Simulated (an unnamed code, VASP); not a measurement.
## ZrSe2 in VASP and in the unnamed code

```
Zr Se
1.0
     3.67949    0.00000    0.00000
    -1.83975    3.18653    0.00000
     0.00000    0.00000    6.00144
Zr Se
1 2
Direct
  0.00000 0.00000 0.00000
  0.33333 0.66667 0.26732
  0.66667 0.33333 0.73268
```

Change from the starting cell: hydrostatic strain -2.9%.

Alike in both runs: task single point; functional HSE06; k mesh 6 × 6 × 4; occupations fermi-dirac, width 0.02 eV; no spin polarisation.

```csv
,VASP,unnamed code
version,VASP 6.6.1,unnamed code
potentials or method,"VASP PAW PBE potentials, release 64 (Zr_sv, Se)","plane waves, PAW"
plane-wave cutoff (eV),400,420
valence electrons in the cell,24,44
```

```tsv
	VASP	unnamed code	unnamed code less VASP
pressure (GPa)	4.3	4.5	+0.17
traceless stress, the component that is largest in VASP (GPa)	-1.66	-1.62	+0.032
rms of the force components (eV/Å)	0.067	0.059	-0.0076
```

Atom by atom the forces differ by 0.008 eV/Å (rms over components). VASP's potentials hold 24 valence electrons a cell and the unnamed code's 44, so a difference there can come from the potentials and not from the codes. The unnamed code's warnings: stress exchange threshold loose, stress scf threshold loose.

Time and hardware:

- unnamed code: 75 s of wall time on 4 threads of an Arm Neoverse V1, started by `dft run input.yaml --threads 4 --pin off --max-ram 5529MiB --backend cpu --events-out ev --progress --plain --runs-dir out`.

Each time is that of a single run on a shared host, so it is rough. A time includes anything else that the run computed. The unnamed code was a development build. These times show the scale of the cost.
